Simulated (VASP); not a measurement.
# MnO (Fm-3m) in VASP: further runs

The runs below take MnO through relaxation of cell and atoms, single point, with HF, r2SCAN-based global hybrid with 10 % exact exchange, r2SCAN-based global hybrid with 50 % exact exchange, PBE0, PBEsol-based screened hybrid with 25 % exact exchange.

Program: VASP 6.6.1. These are calculated values, not measurements. Logs are shortened: lines on timing, memory, paths and dates and some standing lists are left out, and cuts for length are marked.

## 1. The cell of the first run

The structure is cubic, space group Fm-3m (No. 225). The conventional cell has a = 4.448 Å, b = 4.448 Å, c = 4.448 Å, α = 90.00°, β = 90.00°, γ = 90.00°. Mn (site symmetry m-3m) has 6 O at 2.22 Å within 2.9 Å. Within 2.9 Å of O (site symmetry m-3m) lie 6 Mn at 2.22 Å.

## 2. Relaxation of cell and atoms, HF, collinear spin, ferromagnetic start

POSCAR

```
MnO
1.0
    0.0000000000      2.2239077028      2.2239077028
    2.2239077028      0.0000000000      2.2239077028
    2.2239077028      2.2239077028      0.0000000000
Mn O
1 1
Direct
    0.0000000000      0.0000000000      0.0000000000
    0.5000000000      0.5000000000      0.5000000000
```

INCAR.step1

```
SYSTEM = MnO
ALGO = Normal ; EDIFF = 1E-5
ENCUT = 600 ; GGA = PE
ISMEAR = -1 ; ISPIN = 2
KPAR = 4 ; LASPH = .True.
LCHARG = .False. ; LMAXMIX = 4
LORBIT = 11 ; LREAL = .False.
LWAVE = .True. ; MAGMOM = 4 0
NBANDS = 20 ; NELM = 150
PREC = Accurate ; SIGMA = 0.05
```

INCAR.step2

```
SYSTEM = MnO
AEXX = 1.0 ; AGGAC = 0.0
ALDAC = 0.0 ; ALGO = Normal
EDIFF = 1E-7 ; EDIFFG = -0.01
ENCUT = 600 ; GGA = PE
IBRION = 2 ; ISIF = 3
ISMEAR = -1 ; ISPIN = 2
ISTART = 1 ; KPAR = 4
LASPH = .True. ; LCHARG = .False.
LHFCALC = .True. ; LMAXMIX = 4
LORBIT = 11 ; LREAL = .False.
LWAVE = .False. ; MAGMOM = 4 0
NELM = 150 ; NSW = 60
PREC = Accurate ; PRECFOCK = Normal
SIGMA = 0.05
```

KPOINTS

```
k-points
0
Gamma
  5 5 5
  0 0 0
```

Potentials or basis: VASP PAW PBE potentials, release 64 (Mn_pv, O).

On the command line:

```bash
cat potpaw_PBE.64/Mn_pv/POTCAR potpaw_PBE.64/O/POTCAR > POTCAR
cp INCAR.step1 INCAR
mpirun -np 4 vasp_std > vasp.out
cp INCAR.step2 INCAR
mpirun -np 4 vasp_std > vasp.out
```

OUTCAR:

```text
SYSTEM = MnO
   AEXX = 1.0
   EDIFF = 1E-7
   EDIFFG = -0.01
   ENCUT = 600
   GGA = PE
   IBRION = 2
   ISIF = 3
   ISMEAR = -1
   ISPIN = 2
   ISTART = 1
   LASPH = .True.
   LHFCALC = .True.
   LORBIT = 11
   LREAL = .False.
   NELM = 150
   NSW = 60
   PREC = Accurate
   PRECFOCK = Normal

 ion  position               nearest neighbor table
   1  0.000  0.000  0.000-   2 2.22   2 2.22   2 2.22   2 2.22   2 2.22   2 2.22
   2  0.500  0.500  0.500-   1 2.22   1 2.22   1 2.22   1 2.22   1 2.22   1 2.22

  LATTYP: Found a face centered cubic cell.
 ALAT       =     4.4478154056

  Lattice vectors:

 A1 = (   0.0000000000,   2.2239077028,   2.2239077028)
 A2 = (   2.2239077028,   0.0000000000,   2.2239077028)
 A3 = (   2.2239077028,   2.2239077028,   0.0000000000)

Analysis of symmetry for initial positions (statically):
=====================================================================
 Subroutine PRICEL returns:
 Original cell was already a primitive cell.

 Routine SETGRP: Setting up the symmetry group for a
 face centered cubic supercell.

 Subroutine GETGRP returns: Found 48 space group operations
 (whereof 48 operations were pure point group operations)
 out of a pool of 48 trial point group operations.

The static configuration has the point symmetry O_h .

Analysis of symmetry for dynamics (positions and initial velocities):
=====================================================================
 Subroutine PRICEL returns:
 Original cell was already a primitive cell.

 Routine SETGRP: Setting up the symmetry group for a
 face centered cubic supercell.

 Subroutine GETGRP returns: Found 48 space group operations
 (whereof 48 operations were pure point group operations)
 out of a pool of 48 trial point group operations.

The dynamic configuration has the point symmetry O_h .

Analysis of structural, dynamic, and magnetic symmetry:
=====================================================================
 Subroutine PRICEL returns:
 Original cell was already a primitive cell.

 Routine SETGRP: Setting up the symmetry group for a
 face centered cubic supercell.

 Subroutine GETGRP returns: Found 48 space group operations
 (whereof 48 operations were pure point group operations)
 out of a pool of 48 trial point group operations.

The overall configuration has the point symmetry O_h .

 Subroutine INISYM returns: Found 48 space group operations
 (whereof 48 operations are pure point group operations),
 and found     1 'primitive' translations

----------------------------------------------------------------------------------------

                                     Primitive cell

  volume of cell :      21.9979

  direct lattice vectors                    reciprocal lattice vectors
     0.000000000  2.223907703  2.223907703    -0.224829474  0.224829474  0.224829474
     2.223907703  0.000000000  2.223907703     0.224829474 -0.224829474  0.224829474
     2.223907703  2.223907703  0.000000000     0.224829474  0.224829474 -0.224829474

  length of vectors
     3.145080435  3.145080435  3.145080435     0.389416073  0.389416073  0.389416073

  position of ions in fractional coordinates (direct lattice)
     0.000000000  0.000000000  0.000000000
     0.500000000  0.500000000  0.500000000

  ion indices of the primitive-cell ions
   primitive index   ion index
                 1           1
                 2           2

----------------------------------------------------------------------------------------

 KPOINTS: k-points

Automatic generation of k-mesh.
 Grid dimensions read from file:
 generate k-points for:    5    5    5

 Generating k-lattice:

  Cartesian coordinates                     Fractional coordinates (reciprocal lattice)
    -0.044965895  0.044965895  0.044965895     0.200000000  0.000000000  0.000000000
     0.044965895 -0.044965895  0.044965895     0.000000000  0.200000000  0.000000000
     0.044965895  0.044965895 -0.044965895     0.000000000  0.000000000  0.200000000

  Length of vectors
     0.077883215  0.077883215  0.077883215

  Shift w.r.t. Gamma in fractional coordinates (k-lattice)
     0.000000000  0.000000000  0.000000000

 Subroutine IBZKPT returns following result:
[... 22 lines left out ...]
   NGX,Y,Z   is equivalent  to a cutoff of  14.80, 14.80, 14.80 a.u.
   NGXF,Y,Z  is equivalent  to a cutoff of  29.60, 29.60, 29.60 a.u.
 SYSTEM =  MnO
   PREC   = accura    normal or accurate (medium, high low for compatibility)
   ISTART =      1    job   : 0-new  1-cont  2-samecut
   ICHARG =      0    charge: 1-file 2-atom 10-const
   ISPIN  =      2    spin polarized calculation?
   LNONCOLLINEAR =      F non collinear calculations
   LSORBIT =      F    spin-orbit coupling
   LASPH  =      T    aspherical Exc in radial PAW
   ENCUT  =  600.0 eV  44.10 Ry    6.64 a.u.   6.28  6.28  6.28*2*pi/ulx,y,z
   NELM   =    150;   NELMIN=  2; NELMDL=  0     # of ELM steps
   EDIFF  = 0.1E-06   stopping-criterion for ELM
   LREAL  =      F    real-space projection
   EDIFFG = -.1E-01   stopping-criterion for IOM
   NSW    =     60    number of steps for IOM
   IBRION =      2    ionic relax: 0-MD 1-quasi-New 2-CG
   NFREE  =      1    steps in history (QN), initial steepest desc. (CG)
   ISIF   =      3    stress and relaxation
   ISYM   =      3    0-nonsym 1-usesym 2-fastsym
   POTIM  = 0.5000    time-step for ionic-motion
   TEBEG  =    0.0;   TEEND  =   0.0 temperature during run
   PSTRESS=    0.0 pullay stress
   NELECT =      19.0000    total number of electrons
   NUPDOWN=      -1.0000    fix difference up-down
   EMIN   =  10.00;   EMAX   =-10.00  energy-range for DOS
   EFERMI =   0.00;   METHOD = LEGACY
   ISMEAR =    -1;   SIGMA  =   0.05  broadening in eV -4-tet -1-fermi 0-gaus
   EFERMI_NEDOS =   21; number of points for ismear=-14 and -15
   IALGO  =     38    algorithm
   IMIX   =      1    mixing-type and parameters
     AMIX     =   0.40;   BMIX     =  1.00
     AMIX_MAG =   1.60;   BMIX_MAG =  1.00
  volume/ion in A,a.u.               =      11.00        74.22
  Fermi-wavevector in a.u.,A,eV,Ry     =   1.559071  2.946217 33.071721  2.430703
  Thomas-Fermi vector in A             =   2.662483
   LORBIT       =     11    0 simple, 1 ext, 2 COOP (PROOUT), +10 PAW based schemes
   GGA     = PE    functional components
   LHFCALC =     T    Hartree Fock is set to
   PRECFOCK=normal    Normal, Fast or Accurate (Low or Medium for compatibility)
   ENCUT4O =  -1.0   cutoff for four orbital integrals eV
   NKREDX  =     1    reduce k-point grid by
   NKREDY  =     1    reduce k-point grid by
   NKREDZ  =     1    reduce k-point grid by
   AEXX    =    1.0000 exact exchange contribution
   HFSCREEN=    0.0000 screening length (either q_TF or 0.3 A-1)
   HFSCREENC=   0.0000 screening length for correlation (either q_TF or 0.3 A-1)
   ENCUTFOCK=  -1.0 apply spherical cutoff to Coloumb kernel
   IVDW    =     0    specifies the selected vdW correction
   LEPSILON=     F    determine dielectric tensor
   LRPA    =     F    only Hartree local field effects (RPA)
 conjugate gradient relaxation of ions
 spin polarized calculation
  energy-cutoff  :      600.00
  volume of cell :       22.00
 maximum number of plane-waves:       745
 NGX is ok and might be reduce to    28

--------------------------------------- Ionic step        1  -------------------------------------------

 number of electron      18.9999997 magnetization       4.9999617

 Free energy of the ion-electron system (eV)
  ---------------------------------------------------
  ext. energy  EPLUGINS =         0.00000000
  ---------------------------------------------------
  free energy    TOTEN  =       -52.51760173 eV

  energy without entropy =      -52.51760173  energy(sigma->0) =      -52.51760173

------------------------ aborting loop because EDIFF is reached ----------------------------------------

  FORCE on cell =-STRESS in cart. coord.  units (eV):
  Direction    XX          YY          ZZ          XY          YZ          ZX
  --------------------------------------------------------------------------------------
  -------------------------------------------------------------------------------------
  Total        1.1789536      1.1789536      1.1789536      0.0000000      0.0000000     -0.0000000
  in kB       85.8671478     85.8671478     85.8671478      0.0000000      0.0000000     -0.0000000
  external PRESSURE =      85.8671478 kB  Pullay stress =       0.0000000 kB
[... 59 lines left out ...]
--------------------------------------- Ionic step        3  -------------------------------------------

 number of electron      18.9999996 magnetization       4.9999998

 Free energy of the ion-electron system (eV)
  ---------------------------------------------------
  ext. energy  EPLUGINS =         0.00000000
  ---------------------------------------------------
  free energy    TOTEN  =       -52.54587793 eV

  energy without entropy =      -52.54587793  energy(sigma->0) =      -52.54587793

 E-fermi :   1.7298     XC(G=0):   0.0000

 val. band max:        0.5050042535   @ k =   0.4000   0.0000   0.0000
 cond. band min:      11.4823127110   @ k =   0.0000   0.0000   0.0000
 fundamental gap:     10.9773084576
 Fermi energy:         1.7298120496

 spin component 1

 k-point     1 :       0.0000    0.0000    0.0000
  band No.  band energies     occupation
      1     -62.2133      1.00000
      2     -62.2133      1.00000
      3     -62.2133      1.00000
      4     -23.7643      1.00000
      5      -5.3490      1.00000
      6      -5.3490      1.00000
      7      -5.2902      1.00000
      8      -5.2902      1.00000
      9      -5.2902      1.00000
     10      -1.6244      1.00000
     11      -1.6244      1.00000
     12      -1.6244      1.00000
     13      11.4823      0.00000
     14      26.6387      0.00000
[... 148 lines left out ...]
      1     -62.2561      1.00000
      2     -62.2434      1.00000
      3     -62.2307      1.00000
      4     -22.7525      1.00000
      5      -6.7314      1.00000
      6      -6.5398      1.00000
      7      -6.0741      1.00000
      8      -4.6955      1.00000
      9      -4.5534      1.00000
     10      -2.9132      1.00000
     11      -2.6960      1.00000
     12      -0.7800      1.00000
     13      19.2882      0.00000
     14      21.0233      0.00000
     15      21.2809      0.00000
 Fermi energy:         1.7298120496

 spin component 2

 k-point     1 :       0.0000    0.0000    0.0000
  band No.  band energies     occupation
      1     -48.8203      1.00000
      2     -48.8203      1.00000
      3     -48.8203      1.00000
      4     -23.0380      1.00000
      5      -0.7235      1.00000
      6      -0.7235      1.00000
      7      -0.7235      1.00000
      8      12.9602      0.00000
      9      17.9477      0.00000
     10      17.9477      0.00000
     11      17.9477      0.00000
     12      19.5593      0.00000
     13      19.5593      0.00000
     14      27.2406      0.00000
[... 190 lines left out ...]
  FREE ENERGIE OF THE ION-ELECTRON SYSTEM (eV)
  ---------------------------------------------------
  free  energy   TOTEN  =       -52.5458779320 eV

  energy  without entropy=      -52.5458779320  energy(sigma->0) =      -52.54587793

 reached required accuracy - stopping structural energy minimisation

 total charge

# of ion       s       p       d       tot
------------------------------------------
    1        0.161   6.147   4.934  11.241
    2        1.558   3.586   0.000   5.145
--------------------------------------------------
tot          1.720   9.733   4.934  16.386

 magnetization (x)

# of ion       s       p       d       tot
------------------------------------------
    1        0.012   0.008   4.711   4.731
    2        0.017   0.105   0.000   0.122
--------------------------------------------------
tot          0.029   0.113   4.711   4.853
```

Run time: 40 min. Hardware: 4 MPI ranks of Oxide Virtual Turin-like, shared host; peak memory 0.16 GiB.

Results:

```yaml
Free_energy: -52.5459 eV
Relaxed_volume: 11.55 Å³/atom
Relaxed_cell: a = 3.197 Å, b = 3.197 Å, c = 3.197 Å, α = 60.00°, β = 60.00°, γ = 60.00°
Space_group_after_relaxing_to_0.1_Å: Fm-3m (No. 225)
Energy_gained_by_relaxing: 14.1 meV/atom
Ionic_steps: 3
Pressure_after_relaxing: 0.0 GPa
Band_gap_on_the_k_mesh: 10.98 eV (least direct gap 12.21 eV)
Net_moment: 5.00 μB per cell
Site_moments: Mn +4.73; O +0.12 μB
Valence_electrons_inside_the_program's_atomic_spheres: Mn 11.24; O 5.14
```

Step by step:
```
step  energy change (eV)  largest force (eV/Å)  pressure (GPa)  volume (Å³)
   1              0.0000                0.0000            8.59        22.00
   2             -0.0147                0.0000           -5.09        23.93
   3             -0.0283                0.0000           -0.03        23.11
```

Final structure:
```cif
data_structure
_symmetry_space_group_name_H-M 'P 1'
_symmetry_Int_Tables_number 1
_cell_length_a 3.1970
_cell_length_b 3.1970
_cell_length_c 3.1970
_cell_angle_alpha 60.000
_cell_angle_beta 60.000
_cell_angle_gamma 60.000
_cell_volume 23.11
loop_
_atom_site_label
_atom_site_type_symbol
_atom_site_fract_x
_atom_site_fract_y
_atom_site_fract_z
_atom_site_occupancy
Mn1 Mn 0.00000 0.00000 0.00000 1
O1 O 0.50000 0.50000 0.50000 1
```

Caveat: the k points lie up to 0.48 Å⁻¹ apart in the final cell; the PAW data sets were made with another functional, which shifts forces and pressure a little; an odd mesh through Γ misses points on the zone boundary, where band edges can lie; a cell with one magnetic atom can't hold antiferromagnetic order, which such compounds often take.

## 3. Single point, r2SCAN-based global hybrid with 10 % exact exchange, collinear spin, ferromagnetic start

POSCAR is that of step 2.

INCAR.step1

```
ALGO     = Normal         # electronic algorithm
EDIFF    = 1E-5           # SCF threshold, eV
ENCUT    = 520            # plane-wave cutoff, eV
GGA      = PE             # functional
ISIF     = 2              # what is computed and relaxed
ISMEAR   = -1             # smearing method
ISPIN    = 2              # spin polarisation
KPAR     = 4            
LASPH    = T              # aspherical terms in the spheres
LCHARG   = F              # write CHGCAR
LMAXMIX  = 4              # l up to which the mixer works
LORBIT   = 11             # projections on sites
LREAL    = F              # projectors in reciprocal space
LWAVE    = T              # write WAVECAR
MAGMOM   = 4 0            # initial moments
NBANDS   = 20             # bands
NELM     = 150            # most SCF steps
PREC     = Accurate       # precision mode
SIGMA    = 0.05           # smearing width, eV
```

INCAR.step2

```
AEXX     = 0.1            # exact-exchange fraction
ALGO     = Normal         # electronic algorithm
EDIFF    = 1E-6           # SCF threshold, eV
ENCUT    = 520            # plane-wave cutoff, eV
ISIF     = 2              # what is computed and relaxed
ISMEAR   = -1             # smearing method
ISPIN    = 2              # spin polarisation
ISTART   = 1            
KPAR     = 4            
LASPH    = T              # aspherical terms in the spheres
LCHARG   = F              # write CHGCAR
LHFCALC  = T              # exact exchange
LMAXMIX  = 4              # l up to which the mixer works
LMIXTAU  = T            
LORBIT   = 11             # projections on sites
LREAL    = F              # projectors in reciprocal space
LWAVE    = F              # write WAVECAR
MAGMOM   = 4 0            # initial moments
METAGGA  = R2SCAN         # meta-GGA
NBANDS   = 20             # bands
NELM     = 150            # most SCF steps
PREC     = Accurate       # precision mode
PRECFOCK = Normal       
SIGMA    = 0.05           # smearing width, eV
```

KPOINTS

```
k-points
0
Gamma
  6 6 6
```

Potentials or basis: VASP PAW PBE potentials, release 64 (Mn_pv, O).

On the command line:

```bash
cat potpaw_PBE.64/Mn_pv/POTCAR potpaw_PBE.64/O/POTCAR > POTCAR
cp INCAR.step1 INCAR
mpirun -np 4 vasp_std > vasp.out
cp INCAR.step2 INCAR
mpirun -np 4 vasp_std > vasp.out
```

Run time: 50 min. Hardware: 4 MPI ranks of Oxide Virtual Turin-like, shared host; peak memory 0.14 GiB.

Results (log left out):

```yaml
Free_energy: -27.3710 eV
Pressure: -0.1 GPa
Band_gap_on_the_k_mesh: 0.93 eV (least direct gap 3.92 eV)
Net_moment: 5.00 μB per cell
Site_moments: Mn +4.57; O +0.22 μB
Valence_electrons_inside_the_program's_atomic_spheres: Mn 11.33; O 5.04
```

Levels at points of the mesh, in eV from the valence-band top:
Spin up:
```csv
k point,band 8,band 9,band 10,band 11,band 12,band 13,band 14,band 15,band 16,band 17
"(0.00, 0.00, 0.00)",-3.62,-3.62,-3.62,-3.33,-3.33,0.93,15.79,18.18,18.18,18.18
"(0.50, 0.00, 0.00)",-2.91,-2.91,-2.31,0.00,0.00,5.10,9.67,13.79,13.79,20.47
"(0.50, 0.50, 0.00)",-4.66,-2.93,-2.65,-2.65,-2.55,6.71,9.79,11.95,15.86,15.86
```
Spin down:
| k point | band 4 | band 5 | band 6 | band 7 | band 8 | band 9 | band 10 | band 11 |
| --- | --- | --- | --- | --- | --- | --- | --- | --- |
| (0.00, 0.00, 0.00) | -20.97 | -2.99 | -2.99 | -2.99 | 2.68 | 3.46 | 3.46 | 3.46 |
| (0.50, 0.00, 0.00) | -19.97 | -7.22 | -4.45 | -4.45 | 4.77 | 4.96 | 4.96 | 6.35 |
| (0.50, 0.50, 0.00) | -20.00 | -6.31 | -4.07 | -4.07 | 1.52 | 4.90 | 5.07 | 5.49 |

Caveat: the PAW data sets were made with another functional, which shifts forces and pressure a little; a cell with one magnetic atom can't hold antiferromagnetic order, which such compounds often take.

(Part 1 of 2 ends here.)
